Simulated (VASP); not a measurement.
# CoSn (P6/mmm) in VASP: further runs, part 2 of 2

VASP 6.6.1. The steps go on from the part before.

## Step 3: Single point, r2SCAN

Contents of POSCAR:

```
CoSn
1.0
    5.2430973773      0.0000000000      0.0000000000
   -2.6215486886      4.5406555232      0.0000000000
    0.0000000000      0.0000000000      4.1840835631
Co Sn
3 3
Direct
    0.0000000000      0.5000000000      0.0000000000
    0.5000000000      0.5000000000      0.0000000000
    0.5000000000      0.0000000000      0.0000000000
    0.6666666667      0.3333333333      0.5000000000
    0.3333333333      0.6666666667      0.5000000000
    0.0000000000      0.0000000000      0.0000000000
```

Contents of INCAR.step1:

```
ALGO     = Normal         # electronic algorithm
EDIFF    = 1E-4           # SCF threshold, eV
ENCUT    = 520            # plane-wave cutoff, eV
GGA      = PE             # functional
ISMEAR   = 0              # smearing method
LASPH    = True           # aspherical terms in the spheres
LCHARG   = False          # write CHGCAR
LREAL    = False          # projectors in reciprocal space
LWAVE    = True           # write WAVECAR
NBANDS   = 44             # bands
NELM     = 100            # most SCF steps
PREC     = Accurate       # precision mode
SIGMA    = 0.1            # smearing width, eV
```

Contents of INCAR.step2:

```
ALGO     = Normal         # electronic algorithm
EDIFF    = 1E-6           # SCF threshold, eV
ENCUT    = 520            # plane-wave cutoff, eV
ISIF     = 2              # what is computed and relaxed
ISMEAR   = 0              # smearing method
ISTART   = 1            
LASPH    = True           # aspherical terms in the spheres
LCHARG   = False          # write CHGCAR
LMIXTAU  = True         
LREAL    = False          # projectors in reciprocal space
LWAVE    = False          # write WAVECAR
METAGGA  = R2SCAN         # meta-GGA
NBANDS   = 44             # bands
NELM     = 100            # most SCF steps
PREC     = Accurate       # precision mode
SIGMA    = 0.1            # smearing width, eV
```

Contents of KPOINTS:

```
k-points
0
Gamma
  9 9 8
```

Potentials or basis: VASP PAW PBE potentials, release 64 (Co, Sn_d).

The run is started by

```
> cat potpaw_PBE.64/Co/POTCAR potpaw_PBE.64/Sn_d/POTCAR > POTCAR
> cp INCAR.step1 INCAR
> mpirun -np 1 vasp_std > vasp.out
> cp INCAR.step2 INCAR
> mpirun -np 1 vasp_std > vasp.out
```

OUTCAR:

```text
EDIFF = 1E-6
   ENCUT = 520
   ISIF = 2
   ISMEAR = 0
   ISTART = 1
   LASPH = True
   LREAL = False
   METAGGA = R2SCAN
   NELM = 100
   PREC = Accurate

 ion  position               nearest neighbor table
   1  0.000  0.500  0.000-   4 2.58   5 2.58   4 2.58   5 2.58   6 2.62   6 2.62   3 2.62   3 2.62
                             2 2.62   2 2.62
   2  0.500  0.500  0.000-   4 2.58   5 2.58   4 2.58   5 2.58   3 2.62   3 2.62   6 2.62   6 2.62
                             1 2.62   1 2.62
   3  0.500  0.000  0.000-   4 2.58   5 2.58   4 2.58   5 2.58   2 2.62   2 2.62   1 2.62   1 2.62
                             6 2.62   6 2.62
   4  0.667  0.333  0.500-   3 2.58   3 2.58   1 2.58   1 2.58   2 2.58   2 2.58   5 3.03   5 3.03
                             5 3.03   6 3.68   6 3.68   6 3.68   6 3.68   6 3.68   6 3.68
   5  0.333  0.667  0.500-   3 2.58   3 2.58   1 2.58   1 2.58   2 2.58   2 2.58   4 3.03   4 3.03
                             4 3.03   6 3.68   6 3.68   6 3.68   6 3.68   6 3.68   6 3.68
   6  0.000  0.000  0.000-   1 2.62   1 2.62   2 2.62   2 2.62   3 2.62   3 2.62   5 3.68   4 3.68
                             5 3.68   4 3.68   4 3.68   4 3.68   5 3.68   5 3.68   4 3.68   5 3.68

  LATTYP: Found a hexagonal cell.
 ALAT       =     5.2430973773
 C/A-ratio  =     0.7980175194

  Lattice vectors:

 A1 = (   5.2430973773,   0.0000000000,   0.0000000000)
 A2 = (  -2.6215486886,   4.5406555232,   0.0000000000)
 A3 = (   0.0000000000,   0.0000000000,   4.1840835631)

Analysis of symmetry for initial positions (statically):
=====================================================================
 Subroutine PRICEL returns:
 Original cell was already a primitive cell.

 Routine SETGRP: Setting up the symmetry group for a
 hexagonal supercell.

 Subroutine GETGRP returns: Found 24 space group operations
 (whereof 24 operations were pure point group operations)
 out of a pool of 24 trial point group operations.

The static configuration has the point symmetry D_6h.

[... 136 lines left out ...]
   EFERMI_NEDOS =   21; number of points for ismear=-14 and -15
   IALGO  =     38    algorithm
   IMIX   =      4    mixing-type and parameters
     AMIX     =   0.40;   BMIX     =  1.00
     AMIX_MAG =   1.60;   BMIX_MAG =  1.00
  volume/ion in A,a.u.               =      16.60       112.03
  Fermi-wavevector in a.u.,A,eV,Ry     =   1.448513  2.737292 28.547588  2.098189
  Thomas-Fermi vector in A             =   2.566345
   LORBIT       =      0    0 simple, 1 ext, 2 COOP (PROOUT), +10 PAW based schemes
   METAGGA = R2SCAN    functional components
   LHFCALC =     F    Hartree Fock is set to
   AEXX    =    0.0000 exact exchange contribution
   IVDW    =     0    specifies the selected vdW correction
   LEPSILON=     F    determine dielectric tensor
   LRPA    =     F    only Hartree local field effects (RPA)
 non-spin polarized calculation
 Gauss-broadening in eV      SIGMA  =   0.10
  energy-cutoff  :      520.00
  volume of cell :       99.61
 maximum number of plane-waves:      2703
 NGX is ok and might be reduce to    40
   NGX = 19   NGY = 19   NGZ = 15

 number of electron      69.0000005 magnetization

 Free energy of the ion-electron system (eV)
  ---------------------------------------------------
  ext. energy  EPLUGINS =         0.00000000
  ---------------------------------------------------
  free energy    TOTEN  =      -113.67161473 eV

  energy without entropy =     -113.66308396  energy(sigma->0) =     -113.66734934

 E-fermi :  10.0669     XC(G=0): -12.9055

 val. band max:       10.0517294232   @ k =   0.3333   0.0000   0.1250
 cond. band min:      10.0833070118   @ k =   0.0000   0.0000   0.5000
 fundamental gap:      0.0315775885
 Fermi energy:        10.0669426193

 k-point     1 :       0.0000    0.0000    0.0000
  band No.  band energies     occupation
      1     -12.1552      2.00000
      2     -12.0274      2.00000
      3     -12.0274      2.00000
      4     -11.9665      2.00000
      5     -11.9664      2.00000
      6     -11.8779      2.00000
[... 1117 lines left out ...]
     43      17.1270      0.00000
     44      17.3198      0.00000

 [... further k-points ...]
[... 5 lines left out ...]
  --------------------------------------------------------------------------------------
  -------------------------------------------------------------------------------------
  Total        0.1791204      0.1791204      0.1287285      0.0000000      0.0000000      0.0000000
  in kB        2.8810368      2.8810368      2.0705155      0.0000000      0.0000000      0.0000000
  external PRESSURE =       2.6108631 kB  Pullay stress =       0.0000000 kB

 VOLUME and BASIS-vectors are now :
 -----------------------------------------------------------------------------
  energy-cutoff  :      520.00
  volume of cell :       99.61
      direct lattice vectors                 reciprocal lattice vectors
     5.243097377  0.000000000  0.000000000     0.190726955  0.110116259  0.000000000
    -2.621548689  4.540655523  0.000000000     0.000000000  0.220232518  0.000000000
     0.000000000  0.000000000  4.184083563     0.000000000  0.000000000  0.239000963

 POSITION                                       TOTAL-FORCE (eV/Angst)
 -----------------------------------------------------------------------------------
     -1.31077      2.27033      0.00000         0.000000      0.000000      0.000000
      1.31077      2.27033      0.00000         0.000000      0.000000      0.000000
      2.62155      0.00000      0.00000         0.000000      0.000000      0.000000
      2.62155      1.51355      2.09204        -0.000000     -0.000000      0.000000
     -0.00000      3.02710      2.09204        -0.000000      0.000000      0.000000
      0.00000      0.00000      0.00000         0.000000      0.000000      0.000000
 -----------------------------------------------------------------------------------
    total drift:                               -0.000000      0.000000     -0.000000

  FREE ENERGIE OF THE ION-ELECTRON SYSTEM (eV)
  ---------------------------------------------------
  free  energy   TOTEN  =      -113.6716147252 eV

  energy  without entropy=     -113.6630839561  energy(sigma->0) =     -113.66734934
```

OSZICAR.step1:

```text
N       E                     dE             d eps       ncg     rms          rms(c)
DAV:   1     0.696935878032E+03    0.69694E+03   -0.31465E+04  5292   0.251E+03
DAV:   2     0.728589116854E+02   -0.62408E+03   -0.60527E+03  5280   0.607E+02
DAV:   3    -0.303547794860E+02   -0.10321E+03   -0.10020E+03  5396   0.224E+02
DAV:   4    -0.356016527926E+02   -0.52469E+01   -0.52079E+01  6044   0.567E+01
DAV:   5    -0.357617413361E+02   -0.16009E+00   -0.16000E+00  7228   0.902E+00    0.147E+01
DAV:   6    -0.370244853525E+02   -0.12627E+01   -0.24625E+01  6080   0.498E+01    0.147E+01
DAV:   7    -0.334562638259E+02    0.35682E+01   -0.14089E+01  6008   0.384E+01    0.503E+00
DAV:   8    -0.332372484030E+02    0.21902E+00   -0.13280E+00  5784   0.834E+00    0.124E+00
DAV:   9    -0.332207513388E+02    0.16497E-01   -0.13866E-01  6100   0.405E+00    0.377E-01
DAV:  10    -0.332202130592E+02    0.53828E-03   -0.14046E-02  5908   0.995E-01    0.227E-01
DAV:  11    -0.332196466558E+02    0.56640E-03   -0.12188E-03  6468   0.319E-01    0.766E-02
DAV:  12    -0.332197115678E+02   -0.64912E-04   -0.20820E-04  4220   0.106E-01
   1 F= -.33219712E+02 E0= -.33213795E+02  d E =-.118322E-01
```

Wall time 11 min (1 thread of Intel Xeon Platinum 8488C (Sapphire Rapids), shared host); peak memory 0.36 GiB.

Results:

```yaml
Free_energy: -113.6716 eV
Pressure: 0.3 GPa
Band_gap_on_the_k_mesh: zero (an odd number of electrons rules out a gap without spin polarisation)
```

Stress tensor (GPa, compression positive):
```
0.29 0.00 0.00
0.00 0.29 0.00
0.00 0.00 0.21
```

Levels at points of the mesh, in eV from the Fermi level:
```csv
k point,band 32,band 33,band 34,band 35,band 36,band 37
"(0.00, 0.00, 0.00)",-0.49,-0.43,-0.43,0.70,0.77,1.55
"(0.00, 0.00, 0.50)",-0.58,-0.52,-0.52,-0.46,-0.46,0.02
```

Caveat: the PAW data sets were made with another functional, which shifts forces and pressure a little; spin-orbit coupling is left out, which moves the levels of the heavy elements; the run has no spin polarisation.

The gap in the log of VASP goes by the Fermi energy; the results here count the filled bands.